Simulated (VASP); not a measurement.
Wanted: the native input for a VASP 6.6.1 run.

* Task: single point
* Functional: PBE
* Potentials or basis: VASP PAW PBE potentials, release 64 (B, P)
* Cutoff: 520 eV
* k mesh: 10 × 10 × 10
* Occupations: fermi-dirac, width 0.02 eV
* Spin: no spin polarisation
* Dipole correction: no
* Further INCAR settings: ALGO = Normal; EDIFF = 1e-07; NBANDS = 11

The structure of BP lies in POSCAR:

```
BP
1.0
    0.0756105226      2.3439262006      2.3439262006
    2.3439262006      0.0756105226      2.3439262006
    2.3439262006      2.3439262006      0.0756105226
B P
1 1
Direct
    0.0007084724      0.0007084724      0.0007084724
    0.2492915276      0.2492915276      0.2492915276
```

This cell differs from its parent crystal: strain along [111] +5.0%.

One way to write it, as run:

INCAR

```
SYSTEM = BP
PREC = Accurate
ENCUT = 520
EDIFF = 1E-7
ISMEAR = -1
SIGMA = 0.02
LREAL = .FALSE.
LASPH = .TRUE.
NELM = 100
ALGO = Normal
ISIF = 2
LWAVE = .FALSE.
LCHARG = .FALSE.
GGA = PE
NBANDS = 11
```

KPOINTS

```
regular mesh
0
G
  10 10 10
  0 0 0
```

Potentials or basis: VASP PAW PBE potentials, release 64 (B, P).

The run is started by

```console
$ cat potpaw_PBE.64/B/POTCAR potpaw_PBE.64/P/POTCAR > POTCAR
$ mpirun -np 1 vasp_std > vasp.out
```

It gave:

```json
{"Pressure": "-6.0 GPa", "Largest force": "0.033 eV/Å", "Band gap on the k mesh": "1.13 eV, indirect (least direct gap 2.55 eV)"}
```

Caveat: the cell differs from its parent crystal (strain along [111] +5.0%).

Run time: 20 s on 1 thread of Intel(R) Xeon(R) 6975P-C (Granite Rapids), on a shared host, peak memory 0.16 GiB.
